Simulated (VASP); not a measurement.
The system is Si3N2.

```
CELL_PARAMETERS angstrom
3.89114 0.00000 0.00000
0.00000 3.89114 0.00000
0.00000 0.00000 3.89114
ATOMIC_POSITIONS crystal
Si 0.50000 0.00000 0.00000
Si 0.00000 0.50000 0.00000
Si 0.00000 0.00000 0.50000
N 0.00000 0.00000 0.00000
N 0.50000 0.50000 0.50000
```

The cell was generated, and may not be a known phase.

- Program: VASP 6.6.1
- Task: relaxation of cell and atoms
- Functional: PBE
- Potentials or basis: VASP PAW PBE potentials, release 64 (Si, N)
- Cutoff: 600 eV
- k mesh: 4 × 4 × 4
- Occupations: gaussian, width 0.1 eV
- Spin: no spin polarisation

At the start: pressure 15.7 GPa; volume 11.78 Å³/atom.

Question: Where does the relaxation end?

Answer: Over 3 steps the energy falls by 67.7 meV/atom and the volume is 13.30 Å³/atom (+12.9 %); space group Pm-3m (No. 221, to 0.1 Å) before and after.

Step by step:
```
step  energy change (eV)  largest force (eV/Å)  pressure (GPa)  volume (Å³)
   1              0.0000                0.0000           15.68        58.92
   2             -0.3035                0.0000           -3.83        69.30
   3             -0.3387                0.0000           -0.04        66.50
```

Final structure:
```
Si N
1.0
     4.05132    0.00000    0.00000
     0.00000    4.05132    0.00000
     0.00000    0.00000    4.05132
Si N
3 2
Direct
  0.50000 0.00000 0.00000
  0.00000 0.50000 0.00000
  0.00000 0.00000 0.50000
  0.00000 0.00000 0.00000
  0.50000 0.50000 0.50000
```

Caveat: the k points lie up to 0.39 Å⁻¹ apart in the final cell, too coarse for converged energies and pressures of a metal.

Time and hardware: the PBE cell relaxation behind this (5 atoms in its input) needed 45 s on one MPI rank of Intel Xeon 8481C. The command was `mpirun -np 1 vasp_std > vasp.out`. The host was shared with other jobs, which can slow a run.
